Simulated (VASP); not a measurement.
# CdS (P6_3mc) in VASP: notebook, part 2 of 2

VASP 6.6.1. The steps go on from the part before.

## 4. Single point, PBE-based screened hybrid with 10 % exact exchange

POSCAR

```
CdS
1.0
    4.1646212372      0.0000000000      0.0000000000
   -2.0823106186      3.6066677886      0.0000000000
    0.0000000000      0.0000000000      6.7659754123
Cd S
2 2
Direct
    0.3333333333      0.6666666667     -0.0009650885
    0.6666666667      0.3333333333      0.4990349115
    0.3333333333      0.6666666667      0.3759650885
    0.6666666667      0.3333333333      0.8759650885
```

INCAR.step1

```
SYSTEM = CdS
PREC     = Accurate       ! precision mode
ENCUT    = 520            ! plane-wave cutoff, eV
EDIFF    = 1E-5           ! SCF threshold, eV
ISMEAR   = 0              ! smearing method
SIGMA    = 0.01           ! smearing width, eV
LREAL    = .False.        ! projectors in reciprocal space
LASPH    = .True.         ! aspherical terms in the spheres
NELM     = 100            ! most SCF steps
ALGO     = Normal         ! electronic algorithm
ISIF     = 2              ! what is computed and relaxed
LWAVE    = .True.         ! write WAVECAR
LCHARG   = .False.        ! write CHGCAR
NBANDS   = 26             ! bands
GGA      = PE             ! functional
KPAR     = 2
```

INCAR.step2

```
SYSTEM = CdS
PREC     = Accurate       ! precision mode
ENCUT    = 520            ! plane-wave cutoff, eV
EDIFF    = 1E-6           ! SCF threshold, eV
ISMEAR   = 0              ! smearing method
SIGMA    = 0.01           ! smearing width, eV
LREAL    = .False.        ! projectors in reciprocal space
LASPH    = .True.         ! aspherical terms in the spheres
NELM     = 100            ! most SCF steps
ALGO     = Normal         ! electronic algorithm
ISIF     = 2              ! what is computed and relaxed
LWAVE    = .False.        ! write WAVECAR
LCHARG   = .False.        ! write CHGCAR
GGA      = PE             ! functional
LHFCALC  = .True.         ! exact exchange
AEXX     = 0.1            ! exact-exchange fraction
HFSCREEN = 0.1            ! screening, 1/A
PRECFOCK = Normal       
NBANDS   = 26             ! bands
ISTART   = 1            
KPAR     = 2
```

KPOINTS

```
Automatic mesh
0
Gamma
  6 6 2
  0 0 0
```

Potentials or basis: VASP PAW PBE potentials, release 64 (Cd, S).

The run is started by

```
$ cat potpaw_PBE.64/Cd/POTCAR potpaw_PBE.64/S/POTCAR > POTCAR
$ cp INCAR.step1 INCAR
$ mpirun -np 2 vasp_std > vasp.out
$ cp INCAR.step2 INCAR
$ mpirun -np 2 vasp_std > vasp.out
```

OUTCAR:

```text
SYSTEM = CdS
   PREC = Accurate
   ENCUT = 520
   EDIFF = 1E-6
   ISMEAR = 0
   LREAL = .False.
   LASPH = .True.
   NELM = 100
   ISIF = 2
   GGA = PE
   LHFCALC = .True.
   AEXX = 0.1
   HFSCREEN = 0.1
   PRECFOCK = Normal
   ISTART = 1

 ion  position               nearest neighbor table
   1  0.333  0.667  0.999-   4 2.54   4 2.54   4 2.54   3 2.55
   2  0.667  0.333  0.499-   3 2.54   3 2.54   3 2.54   4 2.55
   3  0.333  0.667  0.376-   2 2.54   2 2.54   2 2.54   1 2.55
   4  0.667  0.333  0.876-   1 2.54   1 2.54   1 2.54   2 2.55

  LATTYP: Found a hexagonal cell.
 ALAT       =     4.1646212372
 C/A-ratio  =     1.6246316356

  Lattice vectors:

 A1 = (   4.1646212372,   0.0000000000,   0.0000000000)
 A2 = (  -2.0823106186,   3.6066677886,   0.0000000000)
 A3 = (   0.0000000000,   0.0000000000,   6.7659754123)

Analysis of symmetry for initial positions (statically):
=====================================================================
 Subroutine PRICEL returns:
 Original cell was already a primitive cell.

 Routine SETGRP: Setting up the symmetry group for a
 hexagonal supercell.

 Subroutine GETGRP returns: Found 12 space group operations
 (whereof  6 operations were pure point group operations)
 out of a pool of 24 trial point group operations.

The static configuration has the point symmetry C_3v.
 The point group associated with its full space group is C_6v.

Analysis of symmetry for dynamics (positions and initial velocities):
=====================================================================
 Subroutine PRICEL returns:
 Original cell was already a primitive cell.

[... 123 lines left out ...]
  Fermi-wavevector in a.u.,A,eV,Ry     =   1.158346  2.188957 18.255828  1.341765
  Thomas-Fermi vector in A             =   2.294949
   LORBIT       =      0    0 simple, 1 ext, 2 COOP (PROOUT), +10 PAW based schemes
   GGA     = PE    functional components
   LHFCALC =     T    Hartree Fock is set to
   PRECFOCK=normal    Normal, Fast or Accurate (Low or Medium for compatibility)
   ENCUT4O =  -1.0   cutoff for four orbital integrals eV
   NKREDX  =     1    reduce k-point grid by
   NKREDY  =     1    reduce k-point grid by
   NKREDZ  =     1    reduce k-point grid by
   AEXX    =    0.1000 exact exchange contribution
   HFSCREEN=    0.1000 screening length (either q_TF or 0.3 A-1)
   HFSCREENC=   0.1000 screening length for correlation (either q_TF or 0.3 A-1)
   ENCUTFOCK=  -1.0 apply spherical cutoff to Coloumb kernel
   IVDW    =     0    specifies the selected vdW correction
   LEPSILON=     F    determine dielectric tensor
   LRPA    =     F    only Hartree local field effects (RPA)
 non-spin polarized calculation
 Gauss-broadening in eV      SIGMA  =   0.01
  energy-cutoff  :      520.00
  volume of cell :      101.63
 maximum number of plane-waves:      2786
 NGX is ok and might be reduce to    32

 number of electron      35.9999998 magnetization

 Free energy of the ion-electron system (eV)
  ---------------------------------------------------
  ext. energy  EPLUGINS =         0.00000000
  ---------------------------------------------------
  free energy    TOTEN  =       -13.66983122 eV

  energy without entropy =      -13.66983122  energy(sigma->0) =      -13.66983122

 E-fermi :   0.8536     XC(G=0):  -8.3434

 val. band max:        0.7921087926   @ k =   0.0000   0.0000   0.0000
 cond. band min:       2.4738692273   @ k =   0.0000   0.0000   0.0000
 fundamental gap:      1.6817604347
 Fermi energy:         0.8535696804

 k-point     1 :       0.0000    0.0000    0.0000
  band No.  band energies     occupation
      1     -11.9411      2.00000
      2     -11.5181      2.00000
      3      -7.3092      2.00000
      4      -7.3038      2.00000
      5      -7.3038      2.00000
      6      -7.2240      2.00000
[... 395 lines left out ...]
     25      10.7083      0.00000
     26      10.7083      0.00000

------------------------ aborting loop because EDIFF is reached ----------------------------------------

  FORCE on cell =-STRESS in cart. coord.  units (eV):
  Direction    XX          YY          ZZ          XY          YZ          ZX
  --------------------------------------------------------------------------------------
  -------------------------------------------------------------------------------------
  Total        0.7031986      0.7031986      0.6991233      0.0000000      0.0000000     -0.0000000
  in kB       11.0860422     11.0860422     11.0217935      0.0000000      0.0000000     -0.0000000
  external PRESSURE =      11.0646259 kB  Pullay stress =       0.0000000 kB

 VOLUME and BASIS-vectors are now :
 -----------------------------------------------------------------------------
  energy-cutoff  :      520.00
  volume of cell :      101.63
      direct lattice vectors                 reciprocal lattice vectors
     4.164621237  0.000000000  0.000000000     0.240117875  0.138632120  0.000000000
    -2.082310619  3.606667789  0.000000000     0.000000000  0.277264239  0.000000000
     0.000000000  0.000000000  6.765975412     0.000000000  0.000000000  0.147798350

 POSITION                                       TOTAL-FORCE (eV/Angst)
 -----------------------------------------------------------------------------------
     -0.00000      2.40445      6.75945         0.000000     -0.000000      0.002260
      2.08231      1.20222      3.37646        -0.000000     -0.000000      0.002260
     -0.00000      2.40445      2.54377        -0.000000     -0.000000     -0.002260
      2.08231      1.20222      5.92676         0.000000      0.000000     -0.002260
 -----------------------------------------------------------------------------------
    total drift:                               -0.000000     -0.000000     -0.001073

  FREE ENERGIE OF THE ION-ELECTRON SYSTEM (eV)
  ---------------------------------------------------
  free  energy   TOTEN  =       -13.6698312216 eV

  energy  without entropy=      -13.6698312216  energy(sigma->0) =      -13.66983122
```

OUTCAR.step1:

```text
SYSTEM = CdS
   PREC = Accurate
   ENCUT = 520
   EDIFF = 1E-5
   ISMEAR = 0
   LREAL = .False.
   LASPH = .True.
   NELM = 100
[... 624 lines left out ...]
      2.08231      1.20222      3.37646        -0.000000      0.000000      0.003431
     -0.00000      2.40445      2.54377         0.000000     -0.000000     -0.003431
      2.08231      1.20222      5.92676        -0.000000      0.000000     -0.003431
 -----------------------------------------------------------------------------------
    total drift:                               -0.000000     -0.000000     -0.000986

  FREE ENERGIE OF THE ION-ELECTRON SYSTEM (eV)
  ---------------------------------------------------
  free  energy   TOTEN  =       -12.2804490886 eV

  energy  without entropy=      -12.2804490886  energy(sigma->0) =      -12.28044909
```

It took 24 min on 2 MPI ranks of Intel Xeon Platinum 8488C (Sapphire Rapids), shared host; peak memory 0.36 GiB.

What came out:

```
Free energy            : -13.6698 eV
Pressure               : 1.1 GPa
Band gap on the k mesh : 1.68 eV
```

Forces on the atoms (eV/Å):
```
Cd   0.000  0.000  0.002
Cd   0.000  0.000  0.002
S    0.000  0.000 -0.002
S    0.000  0.000 -0.002
```

Levels at points of the mesh, in eV from the valence-band top:
```tsv
k point	band 16	band 17	band 18	band 19	band 20	band 21
(0.00, 0.00, 0.00)	-0.05	0.00	0.00	1.68	3.31	7.06
(0.50, 0.00, 0.00)	-1.87	-1.29	-0.76	4.26	4.41	5.64
(0.00, 0.00, 0.50)	-0.39	-0.39	-0.39	3.35	3.35	6.75
(0.50, 0.00, 0.50)	-1.35	-1.32	-1.32	4.01	4.01	5.93
```

Caveat: the k points lie up to 0.46 Å⁻¹ apart; the PAW data sets were made with another functional, which shifts forces and pressure a little.

## 5. Overview

```tsv
level	share of exact exchange	screening parameter	gap on the mesh (eV)	pressure (GPa)
HSE06	0.25	0.2079 1/Å	2.19	0.5
PBE-based screened hybrid with 50 % exact exchange	0.5	0.1 1/Å	3.95	-0.7
PBE-based screened hybrid with 10 % exact exchange	0.1	0.1 1/Å	1.68	1.1
```

Alike in all rows: task single point; potentials or basis VASP PAW PBE potentials, release 64 (Cd, S); no spin polarisation; cell as given; k mesh 6 × 6 × 2; cutoff (eV) 520; smearing gaussian 0.01 eV.

Caveats: all runs use coarse meshes; the PAW data sets were made with another functional, which shifts forces and pressure a little.

Absolute energies hang on the potentials; compare differences alone.
